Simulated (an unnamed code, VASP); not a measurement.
**Two plane-wave programs on Zr3H**

File INCAR:

```
PREC = Accurate
ENCUT = 600
EDIFF = 1E-6
ISMEAR = 0
SIGMA = 0.1
LREAL = F
LASPH = T
NELM = 60
ALGO = Normal
ISIF = 3
LWAVE = F
LCHARG = F
GGA = PE
IBRION = 2
NSW = 100
EDIFFG = -0.01
```

Contents of KPOINTS:

```
regular mesh
0
Gamma
  12 12 2
```

The input POSCAR:

```
Zr3H
1.0
    3.2513514974      0.0000000000      0.0000000000
   -1.6256757487      2.8157529934      0.0000000000
    0.0000000000      0.0000000000     16.0955529756
Zr H
6 2
Direct
    0.3333333333      0.6666666667      0.9938956012
    0.6666666667      0.3333333333      0.1733953021
    0.3333333333      0.6666666667      0.3351416964
    0.6666666667      0.3333333333      0.4938956012
    0.3333333333      0.6666666667      0.6733953021
    0.6666666667      0.3333333333      0.8351416964
    0.3333333333      0.6666666667      0.1225674004
    0.6666666667      0.3333333333      0.6225674004
```

Input for the unnamed code:

```yaml
crystal:
  lattice:
    - [3.2513514974, 0.0, 0.0]
    - [-1.6256757487, 2.8157529934, 0.0]
    - [0.0, 0.0, 16.0955529756]
  atoms:
    - { symbol: Zr, position: [0.3333333333, 0.6666666667, 0.9938956012] }
    - { symbol: Zr, position: [0.6666666667, 0.3333333333, 0.1733953021] }
    - { symbol: Zr, position: [0.3333333333, 0.6666666667, 0.3351416964] }
    - { symbol: Zr, position: [0.6666666667, 0.3333333333, 0.4938956012] }
    - { symbol: Zr, position: [0.3333333333, 0.6666666667, 0.6733953021] }
    - { symbol: Zr, position: [0.6666666667, 0.3333333333, 0.8351416964] }
    - { symbol: H, position: [0.3333333333, 0.6666666667, 0.1225674004] }
    - { symbol: H, position: [0.6666666667, 0.3333333333, 0.6225674004] }
basis:
  ecutwfc: 420
kpoints:
  mp_grid: { grid: [12, 12, 2] }
hamiltonian:
  xc: pbe
scf:
  occupations: { method: gaussian, width: 0.1 }
output:
  forces: true
  stress: true
  eigenvalues: true
relax:
  adjacent_minimum: "off"
  f_tol: 0.01
  max_steps: 80
  cell: { stress_tol: 0.05 }
```

Alike in both runs: task relaxation of cell and atoms; functional PBE; k mesh 12 × 12 × 2; occupations gaussian, width 0.1 eV; no spin polarisation.

|  | VASP | unnamed code |
| --- | --- | --- |
| version | VASP 6.6.1 | unnamed code |
| potentials or method | VASP PAW PBE potentials, release 64 (Zr_sv, H) | scalar-relativistic, plane waves, PAW |
| plane-wave cutoff (eV) | 600 | 420 |
| valence electrons in the cell | 74 | 74 |

```csv
,VASP,unnamed code,unnamed code less VASP
"gap on the k mesh at the Fermi level, each at its own relaxed structure (eV)",none,none,-
relaxed volume (Å³/atom),18.38,18.38,-0.005
relaxed length of the cell vector where the two differ most in proportion (Å),16.067,16.074,+0.0070
```

A gap of «none» marks a metal or a gap that the smearing closes.

Cost of the runs:

- unnamed code: 59 s of wall time on 1 thread of an Intel Xeon 6975P-C (Granite Rapids), started by `dft run input.yaml --threads 1 --pin off --max-ram 2560MiB --backend cpu --events-out ev --progress --plain --runs-dir out`.

Each run was timed once on a shared host, so it is rough. The unnamed code's time covers its whole relaxation, of 5 steps. The unnamed code was a development build. These times show the scale of the cost.
